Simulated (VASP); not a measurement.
# CdTeS4 (P-6m2) in VASP: further runs, part 3 of 3

VASP 6.6.1.

## Step 4: Relaxation of cell and atoms, PBE

This run uses another cell than the first one, of 24.18 Å³/atom.

INCAR reads:

```
SYSTEM = CdTeS4
  ALGO = Normal
  EDIFF = 1E-7
  EDIFFG = -0.04
  ENCUT = 500
  GGA = PE
  GGA_COMPAT = .FALSE.
  IBRION = 2
  ISIF = 3
  ISMEAR = 0
  LASPH = .TRUE.
  LCHARG = .FALSE.
  LREAL = .FALSE.
  LWAVE = .FALSE.
  NELM = 120
  NELMIN = 4
  NSW = 90
  PREC = Accurate
  SIGMA = 0.1
```

KPOINTS reads:

```
k-points
0
G
  3 3 6
  0 0 0
```

POSCAR reads:

```
CdTeS4
1.0
    7.0122782541      0.0000000000      0.0000000000
   -3.5061391271      6.0728111065      0.0000000000
    0.0000000000      0.0000000000      3.4069182099
Cd Te S
1 1 4
Direct
    0.0000000000      0.0000000000      0.0000000000
    0.3333333333      0.6666666667      0.0000000000
    0.6666666667      0.3333333333      0.0000000000
    0.9839097218      0.4919548609      0.5000000000
    0.5080451391      0.4919548609      0.5000000000
    0.5080451391      0.0160902782      0.5000000000
```

Potentials or basis: VASP PAW PBE potentials, release 64 (Cd, Te, S).

Run with:

```sh
cat potpaw_PBE.64/Cd/POTCAR potpaw_PBE.64/Te/POTCAR potpaw_PBE.64/S/POTCAR > POTCAR
mpirun -np 1 vasp_std > vasp.out
```

OUTCAR:

```text
SYSTEM = CdTeS4
   EDIFF = 1E-7
   EDIFFG = -0.04
   ENCUT = 500
   GGA = PE
   IBRION = 2
   ISIF = 3
   ISMEAR = 0
   LASPH = .TRUE.
   LREAL = .FALSE.
   NELM = 120
   NELMIN = 4
   NSW = 90
   PREC = Accurate

 ion  position               nearest neighbor table
   1  0.000  0.000  0.000-
   2  0.333  0.667  0.000-   4 2.72   4 2.72   6 2.72   6 2.72   5 2.72   5 2.72
   3  0.667  0.333  0.000-   4 2.57   4 2.57   6 2.57   6 2.57   5 2.57   5 2.57
   4  0.984  0.492  0.500-   3 2.57   3 2.57   2 2.72   2 2.72
   5  0.508  0.492  0.500-   3 2.57   3 2.57   2 2.72   2 2.72
   6  0.508  0.016  0.500-   3 2.57   3 2.57   2 2.72   2 2.72

  LATTYP: Found a hexagonal cell.
 ALAT       =     7.0122782541
 C/A-ratio  =     0.4858504022

  Lattice vectors:

 A1 = (   7.0122782541,   0.0000000000,   0.0000000000)
 A2 = (  -3.5061391271,   6.0728111065,   0.0000000000)
 A3 = (   0.0000000000,   0.0000000000,   3.4069182099)

Analysis of symmetry for initial positions (statically):
=====================================================================
 Subroutine PRICEL returns:
 Original cell was already a primitive cell.

 Routine SETGRP: Setting up the symmetry group for a
 hexagonal supercell.

 Subroutine GETGRP returns: Found 12 space group operations
 (whereof 12 operations were pure point group operations)
 out of a pool of 24 trial point group operations.

The static configuration has the point symmetry D_3h.

Analysis of symmetry for dynamics (positions and initial velocities):
=====================================================================
 Subroutine PRICEL returns:
 Original cell was already a primitive cell.

 Routine SETGRP: Setting up the symmetry group for a
 hexagonal supercell.

 Subroutine GETGRP returns: Found 12 space group operations
 (whereof 12 operations were pure point group operations)
 out of a pool of 24 trial point group operations.

The dynamic configuration has the point symmetry D_3h.

[... 100 lines left out ...]
   ISYM   =      2    0-nonsym 1-usesym 2-fastsym
   POTIM  = 0.5000    time-step for ionic-motion
   TEBEG  =    0.0;   TEEND  =   0.0 temperature during run
   PSTRESS=    0.0 pullay stress
   NELECT =      42.0000    total number of electrons
   NUPDOWN=      -1.0000    fix difference up-down
   EMIN   =  10.00;   EMAX   =-10.00  energy-range for DOS
   EFERMI =   0.00;   METHOD = LEGACY
   ISMEAR =     0;   SIGMA  =   0.10  broadening in eV -4-tet -1-fermi 0-gaus
   EFERMI_NEDOS =   21; number of points for ismear=-14 and -15
   IALGO  =     38    algorithm
   IMIX   =      4    mixing-type and parameters
     AMIX     =   0.40;   BMIX     =  1.00
     AMIX_MAG =   1.60;   BMIX_MAG =  1.00
  volume/ion in A,a.u.               =      24.18       163.18
  Fermi-wavevector in a.u.,A,eV,Ry     =   1.082982  2.046538 15.957580  1.172849
  Thomas-Fermi vector in A             =   2.219036
   LORBIT       =      0    0 simple, 1 ext, 2 COOP (PROOUT), +10 PAW based schemes
   GGA     = PE    functional components
   LHFCALC =     F    Hartree Fock is set to
   AEXX    =    0.0000 exact exchange contribution
   IVDW    =     0    specifies the selected vdW correction
   LEPSILON=     F    determine dielectric tensor
   LRPA    =     F    only Hartree local field effects (RPA)
 conjugate gradient relaxation of ions
 non-spin polarized calculation
 Gauss-broadening in eV      SIGMA  =   0.10
  energy-cutoff  :      500.00
  volume of cell :      145.08
 maximum number of plane-waves:      3732
 NGX is ok and might be reduce to    54

--------------------------------------- Ionic step        1  -------------------------------------------

 number of electron      41.9999996 magnetization

 Free energy of the ion-electron system (eV)
  ---------------------------------------------------
  ext. energy  EPLUGINS =         0.00000000
  ---------------------------------------------------
  free energy    TOTEN  =       -17.51151124 eV

  energy without entropy =      -17.48993138  energy(sigma->0) =      -17.50072131

------------------------ aborting loop because EDIFF is reached ----------------------------------------

  FORCE on cell =-STRESS in cart. coord.  units (eV):
  Direction    XX          YY          ZZ          XY          YZ          ZX
  --------------------------------------------------------------------------------------
  -------------------------------------------------------------------------------------
  Total       -0.9846405     -0.9846405     -0.8362758      0.0000000      0.0000000      0.0000000
  in kB      -10.8737078    -10.8737078     -9.2352680      0.0000000      0.0000000      0.0000000
  external PRESSURE =     -10.3275612 kB  Pullay stress =       0.0000000 kB
[... 107 lines left out ...]
--------------------------------------- Ionic step        4  -------------------------------------------

 number of electron      42.0000004 magnetization

 Free energy of the ion-electron system (eV)
  ---------------------------------------------------
  ext. energy  EPLUGINS =         0.00000000
  ---------------------------------------------------
  free energy    TOTEN  =       -17.52580627 eV

  energy without entropy =      -17.50261348  energy(sigma->0) =      -17.51420988

 E-fermi :   4.2304     XC(G=0):  -9.4929

 val. band max:        4.2184813907   @ k =   0.3333   0.3333   0.5000
 cond. band min:       4.2684766278   @ k =   0.3333   0.0000   0.1667
 fundamental gap:      0.0499952371
 Fermi energy:         4.2304251526

 k-point     1 :       0.0000    0.0000    0.0000
  band No.  band energies     occupation
      1     -11.6342      2.00000
      2      -9.3294      2.00000
      3      -8.7384      2.00000
      4      -8.7384      2.00000
      5      -4.2255      2.00000
      6      -3.5348      2.00000
[... 358 lines left out ...]
  FREE ENERGIE OF THE ION-ELECTRON SYSTEM (eV)
  ---------------------------------------------------
  free  energy   TOTEN  =       -17.5258062734 eV

  energy  without entropy=      -17.5026134794  energy(sigma->0) =      -17.51420988

 reached required accuracy - stopping structural energy minimisation
```

It took 5.4 min on 1 thread of Intel Xeon (Emerald Rapids), shared host; peak memory 0.31 GiB.

Results:

```
Free energy                           : -17.5258 eV
Relaxed volume                        : 23.67 Å³/atom
Relaxed cell                          : a = 6.952 Å, b = 6.952 Å, c = 3.394 Å, α = 90.00°, β = 90.00°, γ = 120.00°
Space group after relaxing (to 0.1 Å) : P-6m2 (No. 187)
Energy gained by relaxing             : 2.4 meV/atom
Ionic steps                           : 4
Pressure after relaxing               : 0.1 GPa
Largest force after relaxing          : 0.037 eV/Å
Band gap on the k mesh                : zero (bands 21 and 22 overlap by 1.70 eV)
```

Forces in eV/Å, atoms in the order of the input:
```
Cd   0.000  0.000  0.000
Te   0.000  0.000  0.000
S    0.000  0.000  0.000
S    0.032  0.018  0.000
S   -0.032  0.018  0.000
S    0.000 -0.037  0.000
```

The path:
```csv
step,energy change (eV),largest force (eV/Å),pressure (GPa),volume (Å³)
1,0.0000,0.1846,-1.03,145.08
2,-0.0127,0.0684,0.17,141.83
3,-0.0128,0.0733,0.12,141.96
4,-0.0143,0.0369,0.06,142.05
```

Final structure:
```
Cd Te S
1.0
     6.95188    0.00000    0.00000
    -3.47594    6.02050    0.00000
     0.00000    0.00000    3.39395
Cd Te S
1 1 4
Direct
  0.00000 0.00000 0.00000
  0.33333 0.66667 0.00000
  0.66667 0.33333 0.00000
  0.98602 0.49301 0.50000
  0.50699 0.49301 0.50000
  0.50699 0.01398 0.50000
```

Levels at points of the mesh, in eV from the Fermi level:
| k point | band 19 | band 20 | band 21 | band 22 | band 23 | band 24 |
| --- | --- | --- | --- | --- | --- | --- |
| (0.00, 0.00, 0.00) | -1.20 | -1.05 | -1.00 | -1.00 | -0.59 | 3.27 |
| (0.00, 0.00, 0.50) | -1.29 | -1.12 | -1.12 | -0.49 | 0.87 | 1.82 |

Caveat: spin-orbit coupling is left out, which moves the levels of the heavy elements.

## Step 5: Single point, PBE

This run uses another cell than the first one, of 24.18 Å³/atom.

INCAR reads:

```
SYSTEM = CdTeS4
  ALGO = Normal
  EDIFF = 1E-6
  ENCUT = 500
  GGA = PE
  GGA_COMPAT = .FALSE.
  ISIF = 2
  ISMEAR = 0
  LASPH = .TRUE.
  LCHARG = .FALSE.
  LREAL = .FALSE.
  LWAVE = .FALSE.
  NBANDS = 30
  NELM = 120
  PREC = Accurate
  SIGMA = 0.1
```

KPOINTS reads:

```
k-points
0
G
  3 3 4
  0 0 0
```

POSCAR is that of step 4.

Run with:

```sh
cat potpaw_PBE.64/Cd/POTCAR potpaw_PBE.64/Te/POTCAR potpaw_PBE.64/S/POTCAR > POTCAR
mpirun -np 1 vasp_std > vasp.out
```

Run time: 42 s. Hardware: 1 thread of Intel Xeon 8481C, shared host; peak memory 0.28 GiB.

The run converged. Its results:

- Free energy: -17.5567 eV
- Pressure: -0.1 GPa
- Band gap on the k mesh: zero (bands 21 and 22 overlap by 1.53 eV)

Forces in eV/Å, atoms in the order of the input:
```
Cd   0.000  0.000  0.000
Te   0.000  0.000  0.000
S    0.000  0.000  0.000
S   -0.003 -0.001  0.000
S    0.003 -0.001  0.000
S    0.000  0.003  0.000
```

Stress tensor (GPa, compression positive):
```
 0.08  0.00  0.00
 0.00  0.08  0.00
 0.00  0.00 -0.44
```

Levels at points of the mesh, in eV from the Fermi level:
| k point | band 18 | band 19 | band 20 | band 21 | band 22 | band 23 | band 24 | band 25 |
| --- | --- | --- | --- | --- | --- | --- | --- | --- |
| (0.00, 0.00, 0.00) | -1.25 | -1.24 | -1.17 | -1.17 | -1.12 | -0.80 | 3.05 | 3.05 |
| (0.00, 0.00, 0.50) | -2.05 | -1.44 | -1.22 | -1.22 | -0.58 | 0.70 | 1.69 | 2.55 |

Caveat: the k points lie up to 0.46 Å⁻¹ apart, too coarse for converged energies and pressures of a metal; spin-orbit coupling is left out, which moves the levels of the heavy elements.

## Step 6: The runs side by side

| task | cell | k mesh | cutoff (eV) | gap on the mesh (eV) | pressure (GPa) | relaxed volume (Å³/atom) | largest force (eV/Å) |
| --- | --- | --- | --- | --- | --- | --- | --- |
| single point | a = 6.969, b = 6.969, c = 3.399 Å, angles 90.0, 90.0, 120.0°, 6 atoms, atomic positions A | 6 × 6 × 12 | 520 | none | -0.1 | - | 0.01 |
| relaxation of cell and atoms | relaxed from a = 6.954, b = 6.954, c = 3.406 Å, angles 90.0, 90.0, 120.0°, 6 atoms, atomic positions B | 6 × 6 × 12 | 600 | none | 0.0 | 23.78 | - |
| relaxation of cell and atoms | relaxed from a = 7.012, b = 7.012, c = 3.407 Å, angles 90.0, 90.0, 120.0°, 6 atoms, atomic positions C | 3 × 3 × 6 | 500 | none | 0.1 | 23.67 | 0.04 |
| single point | a = 7.012, b = 7.012, c = 3.407 Å, angles 90.0, 90.0, 120.0°, 6 atoms, atomic positions C | 3 × 3 × 4 | 500 | none | -0.1 | - | - |

Alike in all rows: level PBE; potentials or basis VASP PAW PBE potentials, release 64 (Cd, Te, S); no spin polarisation; smearing gaussian 0.1 eV.

Caveats: some runs use coarse meshes; spin-orbit coupling is left out, which moves the levels of the heavy elements.

Total energies depend on the potentials used, so only differences within one code and one set of settings carry meaning.

The gap in the log of VASP goes by the Fermi energy; the results here count the filled bands.